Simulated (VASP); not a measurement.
# ZnSnP2 (I-42d) in VASP: single point with PBEsol

Aim: the single point of ZnSnP2 with PBEsol.

Everything below comes from runs of VASP 6.6.1. Logs are shortened: lines on timing, memory, paths and dates and some standing lists are left out, and cuts for length are marked.

**1. The cell of the first run**

Symmetry: I-42d, No. 122, tetragonal system. The conventional cell has a = 5.621 Å, b = 5.621 Å, c = 11.281 Å, α = 90.00°, β = 90.00°, γ = 90.00°. Zn (site symmetry -4) has 4 P at 2.36 Å within 3.1 Å. Within 3.3 Å of Sn (site symmetry -4) lie 4 P at 2.52 Å. P (site symmetry 2) has 2 Zn at 2.36 Å and 2 Sn at 2.52 Å within 3.1 Å.

**2. Single point, PBEsol**

INCAR reads:

```
PREC     = Accurate       # precision mode
ENCUT    = 500            # plane-wave cutoff, eV
EDIFF    = 1E-6           # SCF threshold, eV
ISMEAR   = 0              # smearing method
SIGMA    = 0.05           # smearing width, eV
LREAL    = False          # projectors in reciprocal space
LASPH    = True           # aspherical terms in the spheres
NELM     = 120            # most SCF steps
ALGO     = Normal         # electronic algorithm
ISIF     = 2              # what is computed and relaxed
LWAVE    = False          # write WAVECAR
LCHARG   = False          # write CHGCAR
GGA      = PS             # functional
NBANDS   = 46             # bands
GGA_COMPAT= False
```

KPOINTS reads:

```
Automatic mesh
0
Gamma
  8 8 8
```

POSCAR reads:

```
ZnSnP2
1.0
   -2.8105826831      2.8105826831      5.6407460960
    2.8105826831     -2.8105826831      5.6407460960
    2.8105826831      2.8105826831     -5.6407460960
Zn Sn P
2 2 4
Direct
    0.7500000000      0.2500000000      0.5000000000
    0.0000000000      0.0000000000      0.0000000000
    0.2500000000      0.7500000000      0.5000000000
    0.5000000000      0.5000000000      0.0000000000
    0.3750000000      0.3504879709      0.4754879709
    0.6495120291      0.1250000000      0.0245120291
    0.1004879709      0.6250000000      0.9754879709
    0.8750000000      0.8995120291      0.5245120291
```

Potentials or basis: VASP PAW PBE potentials, release 64 (Zn, Sn_d, P).

Run with:

```sh
$ cat potpaw_PBE.64/Zn/POTCAR potpaw_PBE.64/Sn_d/POTCAR potpaw_PBE.64/P/POTCAR > POTCAR
$ mpirun -np 1 vasp_std > vasp.out
```

OUTCAR:

```text
PREC = Accurate
   ENCUT = 500
   EDIFF = 1E-6
   ISMEAR = 0
   LREAL = False
   LASPH = True
   NELM = 120
   ISIF = 2
   GGA = PS

 ion  position               nearest neighbor table
   1  0.750  0.250  0.500-   5 2.36   7 2.36   8 2.36   6 2.36
   2  0.000  0.000  0.000-   5 2.36   6 2.36   7 2.36   8 2.36
   3  0.250  0.750  0.500-   6 2.52   5 2.52   8 2.52   7 2.52
   4  0.500  0.500  0.000-   8 2.52   6 2.52   7 2.52   5 2.52
   5  0.375  0.350  0.475-   1 2.36   2 2.36   4 2.52   3 2.52
   6  0.650  0.125  0.025-   2 2.36   1 2.36   4 2.52   3 2.52
   7  0.100  0.625  0.975-   1 2.36   2 2.36   3 2.52   4 2.52
   8  0.875  0.900  0.525-   1 2.36   2 2.36   3 2.52   4 2.52

  LATTYP: Found a body centered tetragonal cell.
 ALAT       =     5.6211653662
 C/A-ratio  =     2.0069667866

  Lattice vectors:

 A1 = (  -2.8105826831,   2.8105826831,   5.6407460960)
 A2 = (   2.8105826831,  -2.8105826831,   5.6407460960)
 A3 = (   2.8105826831,   2.8105826831,  -5.6407460960)

Analysis of symmetry for initial positions (statically):
=====================================================================
 Subroutine PRICEL returns:
 Original cell was already a primitive cell.

 Routine SETGRP: Setting up the symmetry group for a
 body centered tetragonal supercell.

 Subroutine GETGRP returns: Found  8 space group operations
 (whereof  4 operations were pure point group operations)
 out of a pool of 16 trial point group operations.

The static configuration has the point symmetry S_4 .
 The point group associated with its full space group is D_2d.

Analysis of symmetry for dynamics (positions and initial velocities):
=====================================================================
 Subroutine PRICEL returns:
 Original cell was already a primitive cell.

 Routine SETGRP: Setting up the symmetry group for a
 body centered tetragonal supercell.

 Subroutine GETGRP returns: Found  8 space group operations
 (whereof  4 operations were pure point group operations)
 out of a pool of 16 trial point group operations.

The dynamic configuration has the point symmetry S_4 .
 The point group associated with its full space group is D_2d.

 Subroutine INISYM returns: Found  8 space group operations
 (whereof  4 operations are pure point group operations),
 and found     1 'primitive' translations

----------------------------------------------------------------------------------------

                                     Primitive cell

  volume of cell :     178.2335

  direct lattice vectors                    reciprocal lattice vectors
    -2.810582683  2.810582683  5.640746096     0.000000000  0.177899054  0.088640756
     2.810582683 -2.810582683  5.640746096     0.177899054  0.000000000  0.088640756
     2.810582683  2.810582683 -5.640746096     0.177899054  0.177899054  0.000000000

  length of vectors
     6.900490313  6.900490313  6.900490313     0.198759294  0.198759294  0.251587255

  position of ions in fractional coordinates (direct lattice)
     0.750000000  0.250000000  0.500000000
     0.000000000  0.000000000  0.000000000
     0.250000000  0.750000000  0.500000000
     0.500000000  0.500000000  0.000000000
     0.375000000  0.350487971  0.475487971
     0.649512029  0.125000000  0.024512029
     0.100487971  0.625000000  0.975487971
     0.875000000  0.899512029  0.524512029

  ion indices of the primitive-cell ions
   primitive index   ion index
                 1           1
                 2           2
                 3           3
                 4           4
                 5           5
                 6           6
                 7           7
                 8           8

----------------------------------------------------------------------------------------

 KPOINTS: Automatic mesh

Automatic generation of k-mesh.
 Grid dimensions read from file:
 generate k-points for:    8    8    8

 Generating k-lattice:

  Cartesian coordinates                     Fractional coordinates (reciprocal lattice)
     0.000000000  0.022237382  0.011080095     0.125000000  0.000000000  0.000000000
     0.022237382  0.000000000  0.011080095     0.000000000  0.125000000  0.000000000
     0.022237382  0.022237382  0.000000000     0.000000000  0.000000000  0.125000000

  Length of vectors
     0.024844912  0.024844912  0.031448407

  Shift w.r.t. Gamma in fractional coordinates (k-lattice)
     0.000000000  0.000000000  0.000000000

 Subroutine IBZKPT returns following result:
 ===========================================

 Found     59 irreducible k-points:

 Following reciprocal coordinates:
            Coordinates               Weight
  0.000000  0.000000  0.000000      1.000000
  0.125000  0.000000  0.000000      8.000000
  0.250000  0.000000  0.000000      8.000000
  0.375000  0.000000  0.000000      8.000000
  0.500000  0.000000  0.000000      4.000000
  0.125000  0.125000  0.000000      8.000000
[... 16 lines left out ...]
  0.250000  0.125000  0.125000     16.000000
  0.375000  0.125000  0.125000      8.000000
 [... further k-points ...]
   k-points           NKPTS =     59   k-points in BZ     NKDIM =     59   number of bands    NBANDS=     46
   number of dos      NEDOS =    301   number of ions     NIONS =      8
   total plane-waves  NPLWV = 125000
   dimension x,y,z NGX =    50 NGY =   50 NGZ =   50
   dimension x,y,z NGXF=   100 NGYF=  100 NGZF=  100
   ions per type =               2   2   4
   NGX,Y,Z   is equivalent  to a cutoff of  12.05, 12.05, 12.05 a.u.
   NGXF,Y,Z  is equivalent  to a cutoff of  24.09, 24.09, 24.09 a.u.
 SYSTEM =  unknown system
   PREC   = accura    normal or accurate (medium, high low for compatibility)
   ISTART =      0    job   : 0-new  1-cont  2-samecut
   ICHARG =      2    charge: 1-file 2-atom 10-const
   ISPIN  =      1    spin polarized calculation?
   LNONCOLLINEAR =      F non collinear calculations
   LSORBIT =      F    spin-orbit coupling
   LASPH  =      T    aspherical Exc in radial PAW
   ENCUT  =  500.0 eV  36.75 Ry    6.06 a.u.  12.58 12.58 12.58*2*pi/ulx,y,z
   NELM   =    120;   NELMIN=  2; NELMDL= -5     # of ELM steps
   EDIFF  = 0.1E-05   stopping-criterion for ELM
   LREAL  =      F    real-space projection
   EDIFFG = 0.1E-04   stopping-criterion for IOM
   NSW    =      0    number of steps for IOM
   IBRION =     -1    ionic relax: 0-MD 1-quasi-New 2-CG
   NFREE  =      0    steps in history (QN), initial steepest desc. (CG)
   ISIF   =      2    stress and relaxation
   ISYM   =      2    0-nonsym 1-usesym 2-fastsym
   POTIM  = 0.5000    time-step for ionic-motion
   TEBEG  =    0.0;   TEEND  =   0.0 temperature during run
   PSTRESS=    0.0 pullay stress
   NELECT =      72.0000    total number of electrons
   NUPDOWN=      -1.0000    fix difference up-down
   EMIN   =  10.00;   EMAX   =-10.00  energy-range for DOS
   EFERMI =   0.00;   METHOD = LEGACY
   ISMEAR =     0;   SIGMA  =   0.05  broadening in eV -4-tet -1-fermi 0-gaus
   EFERMI_NEDOS =   21; number of points for ismear=-14 and -15
   IALGO  =     38    algorithm
   IMIX   =      4    mixing-type and parameters
     AMIX     =   0.40;   BMIX     =  1.00
     AMIX_MAG =   1.60;   BMIX_MAG =  1.00
  volume/ion in A,a.u.               =      22.28       150.35
  Fermi-wavevector in a.u.,A,eV,Ry     =   1.210197  2.286940 19.926761  1.464576
  Thomas-Fermi vector in A             =   2.345751
   LORBIT       =      0    0 simple, 1 ext, 2 COOP (PROOUT), +10 PAW based schemes
   GGA     = PS    functional components
   LHFCALC =     F    Hartree Fock is set to
   AEXX    =    0.0000 exact exchange contribution
   IVDW    =     0    specifies the selected vdW correction
   LEPSILON=     F    determine dielectric tensor
   LRPA    =     F    only Hartree local field effects (RPA)
 non-spin polarized calculation
 Gauss-broadening in eV      SIGMA  =   0.05
  energy-cutoff  :      500.00
  volume of cell :      178.23
 maximum number of plane-waves:      4570
   NGX = 25   NGY = 25   NGZ = 25

 number of electron      71.9999981 magnetization

 Free energy of the ion-electron system (eV)
  ---------------------------------------------------
  ext. energy  EPLUGINS =         0.00000000
  ---------------------------------------------------
  free energy    TOTEN  =       -36.15386046 eV

  energy without entropy =      -36.15386046  energy(sigma->0) =      -36.15386046

 E-fermi :   5.0040     XC(G=0):  -9.7954

 val. band max:        4.7537302461   @ k =   0.0000   0.0000   0.0000
 cond. band min:       5.5627799381   @ k =   0.0000   0.0000   0.0000
 fundamental gap:      0.8090496920
 Fermi energy:         5.0039850291

 k-point     1 :       0.0000    0.0000    0.0000
  band No.  band energies     occupation
      1     -16.7716      2.00000
      2     -16.7716      2.00000
      3     -16.7716      2.00000
      4     -16.7511      2.00000
      5     -16.7396      2.00000
      6     -16.7396      2.00000
[... 38 lines left out ...]
     45       9.5056      0.00000
     46       9.5760      0.00000

 k-point     2 :       0.1250    0.0000    0.0000
  band No.  band energies     occupation
      1     -16.7732      2.00000
      2     -16.7709      2.00000
      3     -16.7702      2.00000
      4     -16.7515      2.00000
      5     -16.7409      2.00000
      6     -16.7389      2.00000
[... 38 lines left out ...]
     45       9.3148      0.00000
     46       9.6892      0.00000

 k-point     3 :       0.2500    0.0000    0.0000
  band No.  band energies     occupation
      1     -16.7747      2.00000
      2     -16.7698      2.00000
      3     -16.7685      2.00000
      4     -16.7524      2.00000
      5     -16.7442      2.00000
      6     -16.7373      2.00000
[... 1018 lines left out ...]
     45       9.8656      0.00000
     46      10.1711      0.00000

 k-point    24 :       0.3750    0.1250    0.1250
  band No.  band energies     occupation
      1     -16.7732      2.00000
      2     -16.7699      2.00000
      3     -16.7634      2.00000
      4     -16.7518      2.00000
      5     -16.7511      2.00000
      6     -16.7413      2.00000
[... 38 lines left out ...]
     45       9.9984      0.00000
     46      10.0803      0.00000

 [... further k-points ...]
[... 5 lines left out ...]
  --------------------------------------------------------------------------------------
  -------------------------------------------------------------------------------------
  Total        0.0734057      0.0734057      0.0845687      0.0000000      0.0000000      0.0000000
  in kB        0.6598585      0.6598585      0.7602058      0.0000000      0.0000000      0.0000000
  external PRESSURE =       0.6933076 kB  Pullay stress =       0.0000000 kB

 VOLUME and BASIS-vectors are now :
 -----------------------------------------------------------------------------
  energy-cutoff  :      500.00
  volume of cell :      178.23
      direct lattice vectors                 reciprocal lattice vectors
    -2.810582683  2.810582683  5.640746096     0.000000000  0.177899054  0.088640756
     2.810582683 -2.810582683  5.640746096     0.177899054  0.000000000  0.088640756
     2.810582683  2.810582683 -5.640746096     0.177899054  0.177899054  0.000000000

 POSITION                                       TOTAL-FORCE (eV/Angst)
 -----------------------------------------------------------------------------------
      0.00000      2.81058      2.82037         0.000000     -0.000000     -0.000000
      0.00000      0.00000      0.00000         0.000000     -0.000000     -0.000000
      2.81058      0.00000      2.82037         0.000000     -0.000000      0.000000
      0.00000      0.00000      5.64075         0.000000     -0.000000      0.000000
      1.26751      1.40529      1.41019         0.026191     -0.000000      0.000000
     -1.40529      1.54308      4.23056         0.000000     -0.026191     -0.000000
      4.21587      1.26751     -1.41019         0.000000      0.026191      0.000000
      1.54308      1.40529      7.05093        -0.026191     -0.000000     -0.000000
 -----------------------------------------------------------------------------------
    total drift:                               -0.000005     -0.000005     -0.000007

  FREE ENERGIE OF THE ION-ELECTRON SYSTEM (eV)
  ---------------------------------------------------
  free  energy   TOTEN  =       -36.1538604625 eV

  energy  without entropy=      -36.1538604625  energy(sigma->0) =      -36.15386046
```

It took 4.9 min on 1 thread of Intel Xeon 6975P-C (Granite Rapids), shared host; peak memory 0.59 GiB.

Results:

- Free energy: -36.1539 eV
- Pressure: 0.1 GPa
- Largest force: 0.026 eV/Å
- Band gap on the k mesh: 0.81 eV

Forces on the atoms (eV/Å):
```
Zn   0.000  0.000  0.000
Zn   0.000  0.000  0.000
Sn   0.000  0.000  0.000
Sn   0.000  0.000  0.000
P    0.026  0.000  0.000
P    0.000 -0.026  0.000
P    0.000  0.026  0.000
P   -0.026  0.000  0.000
```

Caveat: the PAW data sets were made with another functional, which shifts forces and pressure a little; spin-orbit coupling is left out, which moves the levels of the heavy elements.
